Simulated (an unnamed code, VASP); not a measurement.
## CO2: VASP beside the unnamed code

The input INCAR:

```
SYSTEM = CO2
ALGO = Normal ; EDIFF = 1E-7
ENCUT = 520 ; GGA = PE
ISIF = 2 ; ISMEAR = 0
LASPH = .True. ; LCHARG = .True.
LELF = .True. ; LREAL = .False.
LVHAR = .True. ; LWAVE = .False.
NBANDS = 44 ; NELM = 100
PREC = Accurate ; SIGMA = 0.05
```

Contents of KPOINTS:

```
k-points
0
Gamma
  4 4 4
  0 0 0
```

The input POSCAR:

```
CO2
1.0
    5.9405582447      0.0000000000      0.0000000000
    0.0000000000      5.9405582447      0.0000000000
    0.0000000000      0.0000000000      6.7021378116
C O
4 8
Direct
    0.0000000000      0.0000000000      0.0000000000
    0.5000000000      0.0000000000      0.5000000000
    0.5000000000      0.5000000000      0.0000000000
    0.0000000000      0.5000000000      0.5000000000
    0.1114834447      0.1114834447      0.1114834447
    0.3885165553      0.8885165553      0.6114834447
    0.6114834447      0.3885165553      0.8885165553
    0.8885165553      0.6114834447      0.3885165553
    0.8885165553      0.8885165553      0.8885165553
    0.6114834447      0.1114834447      0.3885165553
    0.3885165553      0.6114834447      0.1114834447
    0.1114834447      0.3885165553      0.6114834447
```

Input for the unnamed code:

```yaml
crystal:
  lattice:
    - [5.9405582447, 0.0, 0.0]
    - [0.0, 5.9405582447, 0.0]
    - [0.0, 0.0, 6.7021378116]
  atoms:
    - { symbol: C, position: [0.0, 0.0, 0.0] }
    - { symbol: C, position: [0.5, 0.0, 0.5] }
    - { symbol: C, position: [0.5, 0.5, 0.0] }
    - { symbol: C, position: [0.0, 0.5, 0.5] }
    - { symbol: O, position: [0.1114834447, 0.1114834447, 0.1114834447] }
    - { symbol: O, position: [0.3885165553, 0.8885165553, 0.6114834447] }
    - { symbol: O, position: [0.6114834447, 0.3885165553, 0.8885165553] }
    - { symbol: O, position: [0.8885165553, 0.6114834447, 0.3885165553] }
    - { symbol: O, position: [0.8885165553, 0.8885165553, 0.8885165553] }
    - { symbol: O, position: [0.6114834447, 0.1114834447, 0.3885165553] }
    - { symbol: O, position: [0.3885165553, 0.6114834447, 0.1114834447] }
    - { symbol: O, position: [0.1114834447, 0.3885165553, 0.6114834447] }
basis:
  ecutwfc: 520.0
kpoints:
  mp_grid: { grid: [4, 4, 4] }
hamiltonian:
  xc: pbe
scf:
  occupations: { method: gaussian, width: 0.05 }
output:
  forces: true
  stress: true
  eigenvalues: true
```

Alike in both runs: task single point; functional PBE; k mesh 4 × 4 × 4; occupations gaussian, width 0.05 eV; no spin polarisation.

|  | VASP | unnamed code |
| --- | --- | --- |
| version | VASP 6.6.1 | unnamed code |
| potentials or method | VASP PAW PBE potentials, release 64 (C, O) | scalar-relativistic, plane waves, PAW |
| plane-wave cutoff (eV) | 520 | 520 |
| valence electrons in the cell | 64 | 64 |

The unnamed code gave:

* gap on the k mesh at the Fermi level (eV): 6.34
* least direct gap on the mesh (eV): 6.34
* pressure (GPa): -5.7
* traceless stress, the component that is largest in VASP (GPa): -1.15
* rms of the force components (eV/Å): 1.233

Task: Estimate VASP's values.

Result: gap on the k mesh at the Fermi level (eV): 6.32; least direct gap on the mesh (eV): 6.32; pressure (GPa): -4.8; traceless stress, the component that is largest in VASP (GPa): -0.97; rms of the force components (eV/Å): 0.988.

Atom by atom the forces differ by 0.245 eV/Å (rms over components).

Noted on VASP's run: the standard files for N, O and F lose accuracy on very short bonds.

How long it took:

|  | VASP | unnamed code |
| --- | --- | --- |
| wall time | not given | 4.6 s |
| run on | 1 core | 2 threads |
| processor | AMD EPYC 7R13 (Zen 3) | Intel Xeon 6975P-C (Granite Rapids) |
| launch command | `mpirun -np 1 vasp_std > vasp.out` | `dft run input.yaml --threads 2 --pin off --max-ram 4096MiB --backend cpu --events-out ev --progress --plain --runs-dir out` |

Each time is that of a single run on a shared host, so it is rough. A run may also have computed things that aren't shown. The unnamed code was a development build.
